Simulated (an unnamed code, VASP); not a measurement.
## WS2 in VASP and in the unnamed code

File INCAR:

```
SYSTEM = WS2
  PREC = Accurate
  ENCUT = 520
  EDIFF = 1E-6
  ISMEAR = 0
  SIGMA = 0.05
  LREAL = .False.
  LASPH = .True.
  NELM = 60
  ALGO = Normal
  ISIF = 2
  LWAVE = .False.
  LCHARG = .True.
  LDIPOL = .True.
  IDIPOL = 3
  DIPOL = 0.5 0.5 0.391
  GGA = PE
  IVDW = 12
  LELF = .True.
  LVHAR = .True.
  LVACPOTAV = .True.
  NBANDS = 35
```

KPOINTS

```
Automatic mesh
0
Gamma
  9 9 1
  0 0 0
```

Contents of POSCAR:

```
WS2
1.0
    3.1595457497      0.0000000000      0.0000000000
   -1.5797728749      2.7362468836      0.0000000000
    0.0000000000      0.0000000000     23.8042575719
S W
4 2
Direct
    0.3333333333      0.6666666667      0.1890418126
    0.3333333333      0.6666666667      0.3214605103
    0.5000000000      1.0000000000      0.4596710800
    0.5000000000      1.0000000000      0.5920897776
    0.6666666667      0.3333333333      0.2552511581
    0.8333333333      0.6666666667      0.5258804254
```

Input for the unnamed code:

```yaml
crystal:
  lattice:
    - [3.1595457497, 0.0, 0.0]
    - [-1.5797728749, 2.7362468836, 0.0]
    - [0.0, 0.0, 23.8042575719]
  atoms:
    - { symbol: S, position: [0.3333333333, 0.6666666667, 0.1890418126] }
    - { symbol: W, position: [0.6666666667, 0.3333333333, 0.2552511581] }
    - { symbol: S, position: [0.3333333333, 0.6666666667, 0.3214605103] }
    - { symbol: S, position: [0.5, 1.0, 0.45967108] }
    - { symbol: W, position: [0.8333333333, 0.6666666667, 0.5258804254] }
    - { symbol: S, position: [0.5, 1.0, 0.5920897776] }
basis:
  ecutwfc: 420
kpoints:
  mp_grid: { grid: [9, 9, 1] }
hamiltonian:
  xc: pbe
  pseudopotentials: { kind: paw, paw: { folder: soft_1 } }
  dispersion: d3bj
scf:
  occupations: { method: gaussian, width: 0.05 }
output:
  forces: true
  eigenvalues: true
efield:
  axis: 3
  dipole_correction: true
  ramp_width: 0.04
```

Alike in both runs: task single point; functional PBE; dispersion D3(BJ); k mesh 9 × 9 × 1; occupations gaussian, width 0.05 eV; no spin polarisation.

|  | VASP | unnamed code |
| --- | --- | --- |
| version | VASP 6.6.1 | unnamed code |
| potentials or method | VASP PAW PBE potentials, release 64 (S, W_sv) | scalar-relativistic, plane waves, PAW |
| plane-wave cutoff (eV) | 520 | 420 |
| valence electrons in the cell | 52 | 52 |

VASP gave:

| Property | Result |
| --- | --- |
| gap on the k mesh at the Fermi level (eV) | 1.65 |
| least direct gap on the mesh (eV) | 1.90 |
| rms of the force components (eV/Å) | 0.027 |

Q: Which values does the unnamed code return?

A: gap on the k mesh at the Fermi level (eV): 1.64; least direct gap on the mesh (eV): 1.89; rms of the force components (eV/Å): 0.028.

Neither program's run includes spin-orbit coupling.

Run times:

- unnamed code: 22 s of wall time on 1 thread of an Arm Neoverse V1, started by `dft run input.yaml --threads 1 --pin off --max-ram 3072MiB --backend cpu --events-out ev --progress --plain --runs-dir out`.

Each run was timed once on a host shared with other jobs, which can slow it. A run may also have computed things that aren't shown. The unnamed code was a development build. These times show the scale of the cost.
